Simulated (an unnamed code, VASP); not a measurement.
Ni in VASP and in the unnamed code

INCAR

```
SYSTEM = Ni
PREC = Accurate
ENCUT = 520
EDIFF = 1E-7
ISMEAR = -1
SIGMA = 0.1
LREAL = .FALSE.
LASPH = .TRUE.
NELM = 60
ALGO = Normal
ISIF = 2
LWAVE = .FALSE.
LCHARG = .FALSE.
GGA = CA
NBANDS = 17
```

File KPOINTS:

```
Automatic mesh
0
G
  17 17 9
  0 0 0
```

POSCAR

```
Ni
1.0
    2.4789977138      0.0000000000      0.0000000000
   -1.2394988569      2.1468749961      0.0000000000
    0.0000000000      0.0000000000      4.0764078532
Ni
2
Direct
    0.3333333333      0.6666666667      0.2500000000
    0.6666666667      0.3333333333      0.7500000000
```

Input for the unnamed code:

```yaml
crystal:
  lattice:
    - [2.4789977138, 0.0, 0.0]
    - [-1.2394988569, 2.1468749961, 0.0]
    - [0.0, 0.0, 4.0764078532]
  atoms:
    - { symbol: Ni, position: [0.3333333333, 0.6666666667, 0.25] }
    - { symbol: Ni, position: [0.6666666667, 0.3333333333, 0.75] }
hamiltonian:
  xc: lda
  pseudopotentials:
    kind: paw
    paw:
      Ni: "pseudopotentials/Ni.paw"
basis:
  ecutwfc: 420
  fft_grid_basis: typed
kpoints:
  mp_grid: { grid: [17, 17, 9], shift: [0, 0, 0] }
magnetization:
  spin_polarized: false
scf:
  occupations: { method: fermi_dirac, width: 0.1 }
  lower_state_search: "off"
output:
  stress: true
  write_density: true
  write_potential: true
  elf: true
  volumetric_format: npy
```

Alike in both runs: task single point; functional LDA; k mesh 17 × 17 × 9; occupations fermi-dirac, width 0.1 eV; no spin polarisation.

|  | VASP | unnamed code |
| --- | --- | --- |
| version | VASP 6.6.1 | unnamed code |
| potentials or method | VASP PAW LDA potentials, release 64 (Ni), cutoff 520 eV | plane waves (420 eV) with PAW, scalar-relativistic |
| valence electrons in the cell | 20 | 36 |

```csv
,VASP,unnamed code,unnamed code less VASP
pressure (GPa),-16.0,-16.2,-0.20
```

LDA's correlation is that of Perdew and Zunger in VASP and of Perdew and Wang (1992) in the unnamed code. VASP's potentials hold 20 valence electrons a cell and the unnamed code's 36, so a difference there can come from the potentials and not from the codes.

Cost of the runs:

|  | VASP | unnamed code |
| --- | --- | --- |
| wall time | not given | 2.3 s |
| run on | 1 core | 2 threads |
| processor | Intel Xeon 8259CL | Arm Neoverse V2 |
| launch command | `mpirun -np 1 vasp_std > vasp.out` | not recorded |

Each time is that of a single run on a shared host, so it is rough. A time includes anything else that the run computed. The unnamed code was a development build.
